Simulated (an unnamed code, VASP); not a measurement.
# SnBi3O: VASP beside the unnamed code

```
Sn Bi O
1.0
     5.03823    0.00000    0.00000
     0.00000    5.03823    0.00000
     0.00000    0.00000    8.32297
Sn Bi O
1 3 1
Direct
  0.50000 0.50000 0.11325
  0.50000 0.00000 0.86439
  0.00000 0.50000 0.86439
  0.50000 0.50000 0.61145
  0.50000 0.50000 0.35130
```

Alike in both runs: functional PBE; k mesh 8 × 8 × 4; occupations gaussian, width 0.1 eV; no spin polarisation.

The unnamed code relaxed the structure, and its values are those at the end. VASP's run is a single point on that final structure, the one shown.

|  | VASP | unnamed code |
| --- | --- | --- |
| version | VASP 6.6.1 | unnamed code |
| potentials or method | VASP PAW PBE potentials, release 64 (Sn_d, Bi_d, O) | scalar-relativistic, plane waves, PAW |
| plane-wave cutoff (eV) | 520 | 420 |
| valence electrons in the cell | 65 | 65 |

VASP gave:

* gap on the k mesh at the Fermi level (eV): none
* pressure (GPa): 0.0
* rms of the force components (eV/Å): 0.022

**Question.** What did the unnamed code give for the same quantities?

**Answer.** gap on the k mesh at the Fermi level (eV): none; pressure (GPa): 0.0; rms of the force components (eV/Å): 0.003.

A gap of «none» marks a metal or a gap that the smearing closes. The functional is the same, so the differences come from potentials, cutoffs and numerics.

Neither program's run includes spin-orbit coupling.

Run times:

|  | VASP | unnamed code |
| --- | --- | --- |
| wall time | not given | 5.1 min |
| run on | 1 core | 1 thread |
| processor | virtual AMD Turin | Arm Neoverse V2 |
| launch command | `mpirun -np 1 vasp_std > vasp.out` | `dft run input.yaml --threads 1 --pin off --max-ram 2560MiB --backend cpu --events-out ev --progress --plain --runs-dir out` |

Each run was timed once on a host shared with other jobs, which can slow it. The unnamed code's time covers its whole relaxation, of 9 steps. The unnamed code was a development build. These times show the scale of the cost.
